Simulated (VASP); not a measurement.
# Ge3Se (Pm-3m) in VASP: relaxation of cell and atoms with PBE

Aim: the relaxation of cell and atoms of Ge3Se with PBE.

All numbers are computed with VASP 6.6.1; they aren't measurements. Logs are shortened: lines on timing, memory, paths and dates and some standing lists are left out, and cuts for length are marked.

## (1) The cell of the first run

It takes space group Pm-3m (No. 221, cubic). Conventional cell: a = 4.390 Å, b = 4.390 Å, c = 4.390 Å, α = 90.00°, β = 90.00°, γ = 90.00°. Within 4.1 Å of Se (site symmetry m-3m) lie 12 Ge at 3.10 Å. Ge (site symmetry 4/mmm) has 4 Se at 3.10 Å and 8 Ge at 3.10 Å within 4.1 Å.

## (2) Relaxation of cell and atoms, PBE

The input, INCAR:

```
PREC = Accurate
ENCUT = 500
EDIFF = 1E-7
ISMEAR = 1
SIGMA = 0.02
LREAL = F
LASPH = T
NELM = 120
ALGO = Normal
ISIF = 3
LWAVE = F
LCHARG = F
GGA = PE
IBRION = 2
NSW = 50
EDIFFG = -0.03
GGA_COMPAT = F
NELMIN = 4
```

The input, KPOINTS:

```
regular mesh
0
Gamma
  5 5 5
```

The input, POSCAR:

```
Ge3Se
1.0
    4.3900000000      0.0000000000      0.0000000000
    0.0000000000      4.3900000000      0.0000000000
    0.0000000000      0.0000000000      4.3900000000
Se Ge
1 3
Direct
    0.0000000000      0.0000000000      0.0000000000
    0.0000000000      0.5000000000      0.5000000000
    0.5000000000      0.0000000000      0.5000000000
    0.5000000000      0.5000000000      0.0000000000
```

Potentials or basis: VASP PAW PBE potentials, release 64 (Se, Ge_d).

Started as:

```sh
> cat potpaw_PBE.64/Se/POTCAR potpaw_PBE.64/Ge_d/POTCAR > POTCAR
> mpirun -np 1 vasp_std > vasp.out
```

OUTCAR:

```text
PREC = Accurate
   ENCUT = 500
   EDIFF = 1E-7
   ISMEAR = 1
   LREAL = F
   LASPH = T
   NELM = 120
   ISIF = 3
   GGA = PE
   IBRION = 2
   NSW = 50
   EDIFFG = -0.03
   NELMIN = 4

 ion  position               nearest neighbor table
   1  0.000  0.000  0.000-
   2  0.000  0.500  0.500-
   3  0.500  0.000  0.500-
   4  0.500  0.500  0.000-

  LATTYP: Found a simple cubic cell.
 ALAT       =     4.3900000000

  Lattice vectors:

 A1 = (   4.3900000000,   0.0000000000,   0.0000000000)
 A2 = (   0.0000000000,   4.3900000000,   0.0000000000)
 A3 = (   0.0000000000,   0.0000000000,   4.3900000000)

Analysis of symmetry for initial positions (statically):
=====================================================================
 Subroutine PRICEL returns:
 Original cell was already a primitive cell.

 Routine SETGRP: Setting up the symmetry group for a
 simple cubic supercell.

 Subroutine GETGRP returns: Found 48 space group operations
 (whereof 48 operations were pure point group operations)
 out of a pool of 48 trial point group operations.

The static configuration has the point symmetry O_h .

Analysis of symmetry for dynamics (positions and initial velocities):
=====================================================================
 Subroutine PRICEL returns:
 Original cell was already a primitive cell.

 Routine SETGRP: Setting up the symmetry group for a
 simple cubic supercell.

 Subroutine GETGRP returns: Found 48 space group operations
 (whereof 48 operations were pure point group operations)
 out of a pool of 48 trial point group operations.

The dynamic configuration has the point symmetry O_h .

 Subroutine INISYM returns: Found 48 space group operations
 (whereof 48 operations are pure point group operations),
 and found     1 'primitive' translations

----------------------------------------------------------------------------------------

                                     Primitive cell

  volume of cell :      84.6045

  direct lattice vectors                    reciprocal lattice vectors
     4.390000000  0.000000000  0.000000000     0.227790433  0.000000000  0.000000000
     0.000000000  4.390000000  0.000000000     0.000000000  0.227790433  0.000000000
     0.000000000  0.000000000  4.390000000     0.000000000  0.000000000  0.227790433

  length of vectors
     4.390000000  4.390000000  4.390000000     0.227790433  0.227790433  0.227790433

  position of ions in fractional coordinates (direct lattice)
     0.000000000  0.000000000  0.000000000
     0.000000000  0.500000000  0.500000000
     0.500000000  0.000000000  0.500000000
     0.500000000  0.500000000  0.000000000

  ion indices of the primitive-cell ions
   primitive index   ion index
                 1           1
                 2           2
                 3           3
                 4           4

----------------------------------------------------------------------------------------

 KPOINTS: regular mesh

Automatic generation of k-mesh.
 Grid dimensions read from file:
 generate k-points for:    5    5    5

 Generating k-lattice:

  Cartesian coordinates                     Fractional coordinates (reciprocal lattice)
     0.045558087  0.000000000  0.000000000     0.200000000  0.000000000  0.000000000
     0.000000000  0.045558087  0.000000000     0.000000000  0.200000000  0.000000000
     0.000000000  0.000000000  0.045558087     0.000000000  0.000000000  0.200000000

  Length of vectors
     0.045558087  0.045558087  0.045558087

  Shift w.r.t. Gamma in fractional coordinates (k-lattice)
     0.000000000  0.000000000  0.000000000

 Subroutine IBZKPT returns following result:
 ===========================================

 Found     10 irreducible k-points:

 Following reciprocal coordinates:
            Coordinates               Weight
  0.000000  0.000000  0.000000      1.000000
  0.200000  0.000000  0.000000      6.000000
  0.400000  0.000000  0.000000      6.000000
  0.200000  0.200000  0.000000     12.000000
  0.400000  0.200000  0.000000     24.000000
  0.400000  0.400000  0.000000     12.000000
  0.200000  0.200000  0.200000      8.000000
  0.400000  0.200000  0.200000     24.000000
  0.400000  0.400000  0.200000     24.000000
  0.400000  0.400000  0.400000      8.000000
   k-points           NKPTS =     10   k-points in BZ     NKDIM =     10   number of bands    NBANDS=     28
   number of dos      NEDOS =    301   number of ions     NIONS =      4
   total plane-waves  NPLWV =  32768
   dimension x,y,z NGX =    32 NGY =   32 NGZ =   32
   dimension x,y,z NGXF=    64 NGYF=   64 NGZF=   64
   ions per type =               1   3
   NGX,Y,Z   is equivalent  to a cutoff of  12.12, 12.12, 12.12 a.u.
   NGXF,Y,Z  is equivalent  to a cutoff of  24.24, 24.24, 24.24 a.u.
 SYSTEM =  unknown system
   PREC   = accura    normal or accurate (medium, high low for compatibility)
   ISTART =      0    job   : 0-new  1-cont  2-samecut
   ICHARG =      2    charge: 1-file 2-atom 10-const
   ISPIN  =      1    spin polarized calculation?
   LNONCOLLINEAR =      F non collinear calculations
   LSORBIT =      F    spin-orbit coupling
   LASPH  =      T    aspherical Exc in radial PAW
   ENCUT  =  500.0 eV  36.75 Ry    6.06 a.u.   8.00  8.00  8.00*2*pi/ulx,y,z
   NELM   =    120;   NELMIN=  4; NELMDL= -5     # of ELM steps
   EDIFF  = 0.1E-06   stopping-criterion for ELM
   LREAL  =      F    real-space projection
   EDIFFG = -.3E-01   stopping-criterion for IOM
   NSW    =     50    number of steps for IOM
   IBRION =      2    ionic relax: 0-MD 1-quasi-New 2-CG
   NFREE  =      1    steps in history (QN), initial steepest desc. (CG)
   ISIF   =      3    stress and relaxation
   ISYM   =      2    0-nonsym 1-usesym 2-fastsym
   POTIM  = 0.5000    time-step for ionic-motion
   TEBEG  =    0.0;   TEEND  =   0.0 temperature during run
   PSTRESS=    0.0 pullay stress
   NELECT =      48.0000    total number of electrons
   NUPDOWN=      -1.0000    fix difference up-down
   EMIN   =  10.00;   EMAX   =-10.00  energy-range for DOS
   EFERMI =   0.00;   METHOD = LEGACY
   ISMEAR =     1;   SIGMA  =   0.02  broadening in eV -4-tet -1-fermi 0-gaus
   EFERMI_NEDOS =   21; number of points for ismear=-14 and -15
   IALGO  =     38    algorithm
   IMIX   =      4    mixing-type and parameters
     AMIX     =   0.40;   BMIX     =  1.00
     AMIX_MAG =   1.60;   BMIX_MAG =  1.00
  volume/ion in A,a.u.               =      21.15       142.73
  Fermi-wavevector in a.u.,A,eV,Ry     =   1.355264  2.561079 24.990390  1.836742
  Thomas-Fermi vector in A             =   2.482367
   LORBIT       =      0    0 simple, 1 ext, 2 COOP (PROOUT), +10 PAW based schemes
   GGA     = PE    functional components
   LHFCALC =     F    Hartree Fock is set to
   AEXX    =    0.0000 exact exchange contribution
   IVDW    =     0    specifies the selected vdW correction
   LEPSILON=     F    determine dielectric tensor
   LRPA    =     F    only Hartree local field effects (RPA)
 conjugate gradient relaxation of ions
 non-spin polarized calculation
 Methfessel and Paxton  Order N= 1 SIGMA  =   0.02
  energy-cutoff  :      500.00
  volume of cell :       84.60
 maximum number of plane-waves:      2164
   NGX = 17   NGY = 17   NGZ = 17

--------------------------------------- Ionic step        1  -------------------------------------------

 number of electron      48.0000055 magnetization

 Free energy of the ion-electron system (eV)
  ---------------------------------------------------
  ext. energy  EPLUGINS =         0.00000000
  ---------------------------------------------------
  free energy    TOTEN  =       -15.60066545 eV

  energy without entropy =      -15.59994183  energy(sigma->0) =      -15.60042424

------------------------ aborting loop because EDIFF is reached ----------------------------------------

  FORCE on cell =-STRESS in cart. coord.  units (eV):
  Direction    XX          YY          ZZ          XY          YZ          ZX
  --------------------------------------------------------------------------------------
  -------------------------------------------------------------------------------------
  Total       -0.4840669     -0.4840669     -0.4840669      0.0000000     -0.0000000      0.0000000
  in kB       -9.1668988     -9.1668988     -9.1668988      0.0000000     -0.0000000      0.0000000
  external PRESSURE =      -9.1668988 kB  Pullay stress =       0.0000000 kB

 VOLUME and BASIS-vectors are now :
 -----------------------------------------------------------------------------
  energy-cutoff  :      500.00
  volume of cell :       84.60
      direct lattice vectors                 reciprocal lattice vectors
     4.390000000  0.000000000  0.000000000     0.227790433  0.000000000  0.000000000
     0.000000000  4.390000000  0.000000000     0.000000000  0.227790433  0.000000000
     0.000000000  0.000000000  4.390000000     0.000000000  0.000000000  0.227790433

 POSITION                                       TOTAL-FORCE (eV/Angst)
 -----------------------------------------------------------------------------------
      0.00000      0.00000      0.00000         0.000000      0.000000      0.000000
      0.00000      2.19500      2.19500         0.000000      0.000000      0.000000
      2.19500      0.00000      2.19500         0.000000      0.000000      0.000000
      2.19500      2.19500      0.00000         0.000000      0.000000      0.000000
 -----------------------------------------------------------------------------------
    total drift:                                0.000000     -0.000000     -0.000000

  FREE ENERGIE OF THE ION-ELECTRON SYSTEM (eV)
  ---------------------------------------------------
  free  energy   TOTEN  =       -15.6006654472 eV

  energy  without entropy=      -15.5999418283  energy(sigma->0) =      -15.60042424

--------------------------------------- Ionic step        2  -------------------------------------------

 number of electron      47.9999979 magnetization

 Free energy of the ion-electron system (eV)
  ---------------------------------------------------
  ext. energy  EPLUGINS =         0.00000000
  ---------------------------------------------------
  free energy    TOTEN  =       -15.60427792 eV

  energy without entropy =      -15.60348571  energy(sigma->0) =      -15.60401385

 E-fermi :   5.8042     XC(G=0): -10.7205

 val. band max:        5.7980080159   @ k =   0.4000   0.2000   0.2000
 cond. band min:       5.9569601700   @ k =   0.4000   0.4000   0.0000
 fundamental gap:      0.1589521540
 Fermi energy:         5.8042388752

 k-point     1 :       0.0000    0.0000    0.0000
  band No.  band energies     occupation
      1     -19.0862      2.00000
      2     -19.0862      2.00000
      3     -19.0776      2.00000
      4     -19.0776      2.00000
      5     -19.0776      2.00000
      6     -19.0487      2.00000
[... 20 lines left out ...]
     27       8.2256      0.00000
     28       8.2256      0.00000

 k-point     2 :       0.2000    0.0000    0.0000
  band No.  band energies     occupation
      1     -19.0856      2.00000
      2     -19.0811      2.00000
      3     -19.0748      2.00000
      4     -19.0723      2.00000
      5     -19.0723      2.00000
      6     -19.0514      2.00000
[... 20 lines left out ...]
     27       7.8914      0.00000
     28       7.8914      0.00000

 k-point     3 :       0.4000    0.0000    0.0000
  band No.  band energies     occupation
      1     -19.0846      2.00000
      2     -19.0696      2.00000
      3     -19.0677      2.00000
      4     -19.0660      2.00000
      5     -19.0660      2.00000
      6     -19.0585      2.00000
[... 182 lines left out ...]
      3     -19.0766      2.00000
      4     -19.0639      2.00000
      5     -19.0575      2.00000
      6     -19.0514      2.00000
[... 20 lines left out ...]
     27       8.2947      0.00000
     28       9.6404      0.00000

 k-point    10 :       0.4000    0.4000    0.4000
  band No.  band energies     occupation
      1     -19.0896      2.00000
      2     -19.0783      2.00000
      3     -19.0783      2.00000
      4     -19.0725      2.00000
      5     -19.0514      2.00000
      6     -19.0514      2.00000
[... 20 lines left out ...]
     27      10.5396      0.00000
     28      10.5396      0.00000

------------------------ aborting loop because EDIFF is reached ----------------------------------------

  FORCE on cell =-STRESS in cart. coord.  units (eV):
  Direction    XX          YY          ZZ          XY          YZ          ZX
  --------------------------------------------------------------------------------------
  -------------------------------------------------------------------------------------
  Total        0.0736915      0.0736915      0.0736915     -0.0000000     -0.0000000      0.0000000
  in kB        1.4202445      1.4202445      1.4202445     -0.0000000     -0.0000000      0.0000000
  external PRESSURE =       1.4202445 kB  Pullay stress =       0.0000000 kB

 VOLUME and BASIS-vectors are now :
 -----------------------------------------------------------------------------
  energy-cutoff  :      500.00
  volume of cell :       83.13
      direct lattice vectors                 reciprocal lattice vectors
     4.364370441  0.000000000  0.000000000     0.229128121 -0.000000000  0.000000000
     0.000000000  4.364370441  0.000000000    -0.000000000  0.229128121  0.000000000
    -0.000000000 -0.000000000  4.364370441    -0.000000000 -0.000000000  0.229128121

 POSITION                                       TOTAL-FORCE (eV/Angst)
 -----------------------------------------------------------------------------------
      0.00000      0.00000      0.00000         0.000000     -0.000000      0.000000
      0.00000      2.18219      2.18219        -0.000000     -0.000000      0.000000
      2.18219      0.00000      2.18219         0.000000      0.000000      0.000000
      2.18219      2.18219      0.00000         0.000000     -0.000000      0.000000
 -----------------------------------------------------------------------------------
    total drift:                                0.000000     -0.000000     -0.000000

  FREE ENERGIE OF THE ION-ELECTRON SYSTEM (eV)
  ---------------------------------------------------
  free  energy   TOTEN  =       -15.6042779249 eV

  energy  without entropy=      -15.6034857058  energy(sigma->0) =      -15.60401385

 reached required accuracy - stopping structural energy minimisation
```

Run time: 51 s. Hardware: 1 thread of Intel Xeon (Emerald Rapids), shared host; peak memory 0.18 GiB.

Results:

- Free energy: -15.6043 eV
- Relaxed volume: 20.78 Å³/atom
- Relaxed cell: a = 4.364 Å, b = 4.364 Å, c = 4.364 Å, α = 90.00°, β = 90.00°, γ = 90.00°
- Space group after relaxing (to 0.1 Å): Pm-3m (No. 221)
- Energy gained by relaxing: 0.9 meV/atom
- Ionic steps: 2
- Pressure after relaxing: 0.1 GPa
- Band gap on the k mesh: zero (bands 24 and 25 overlap by 2.12 eV)

Step by step:
| step | energy change (eV) | largest force (eV/Å) | pressure (GPa) | volume (Å³) |
| --- | --- | --- | --- | --- |
| 1 | 0.0000 | 0.0000 | -0.92 | 84.60 |
| 2 | -0.0036 | 0.0000 | 0.14 | 83.13 |

Final structure:
```yaml
crystal:
  lattice:
    - [4.36437, 0.00000, 0.00000]
    - [0.00000, 4.36437, 0.00000]
    - [0.00000, 0.00000, 4.36437]
  atoms:
    - { symbol: Se, position: [0.00000, 0.00000, 0.00000] }
    - { symbol: Ge, position: [0.00000, 0.50000, 0.50000] }
    - { symbol: Ge, position: [0.50000, 0.00000, 0.50000] }
    - { symbol: Ge, position: [0.50000, 0.50000, 0.00000] }
```

The gap in the log of VASP goes by the Fermi energy; the results here count the filled bands.